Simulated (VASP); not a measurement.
Here is a VASP 6.6.1 calculation.

Contents of POSCAR:

```
Pt
1.0
    0.0000000000      1.9634195592      1.9634195592
    1.9634195592      0.0000000000      1.9634195592
    1.9634195592      1.9634195592      0.0000000000
Pt
1
Direct
    0.0000000000      0.0000000000      0.0000000000
```

INCAR.step1

```
SYSTEM = Pt
PREC = Accurate
ENCUT = 550
ISMEAR = -1
SIGMA = 0.1
LREAL = .FALSE.
LASPH = .TRUE.
NELM = 120
NBANDS = 11
GGA = PE
ALGO = Normal
EDIFF = 1E-5
LWAVE = .TRUE.
LCHARG = .FALSE.
GGA_COMPAT = .FALSE.
```

The input INCAR.step2:

```
SYSTEM = Pt
PREC = Accurate
ENCUT = 550
EDIFF = 1E-6
ISMEAR = -1
SIGMA = 0.1
LREAL = .FALSE.
LASPH = .TRUE.
NELM = 120
ALGO = Normal
ISIF = 2
LWAVE = .FALSE.
LCHARG = .FALSE.
METAGGA = R2SCAN
LMIXTAU = .TRUE.
LUSE_VDW = .TRUE.
IVDW_NL = 2
BPARAM = 11.95
CPARAM = 0.0093
NBANDS = 11
ISTART = 1
GGA_COMPAT = .FALSE.
```

Contents of KPOINTS:

```
Automatic mesh
0
G
  12 12 12
  0 0 0
```

Potentials or basis: VASP PAW PBE potentials, release 64 (Pt).

Command:

```bash
$ cat potpaw_PBE.64/Pt/POTCAR > POTCAR
$ cp INCAR.step1 INCAR
$ mpirun -np 1 vasp_std > vasp.out
$ cp INCAR.step2 INCAR
$ mpirun -np 1 vasp_std > vasp.out
```

(1) Estimate the band gap on the k mesh.

(2) Estimate the pressure.

## Answers

(1) zero (bands 5 and 6 overlap by 2.36 eV).

(2) 2.1 GPa.

Caveat: the PAW data sets were made with another functional, which shifts forces and pressure a little; spin-orbit coupling is left out, which moves the levels of the heavy elements.

Run time: the VASP run behind this took 1.7 min of wall time on one MPI rank of Intel Xeon 8481C. The host was shared with other jobs.
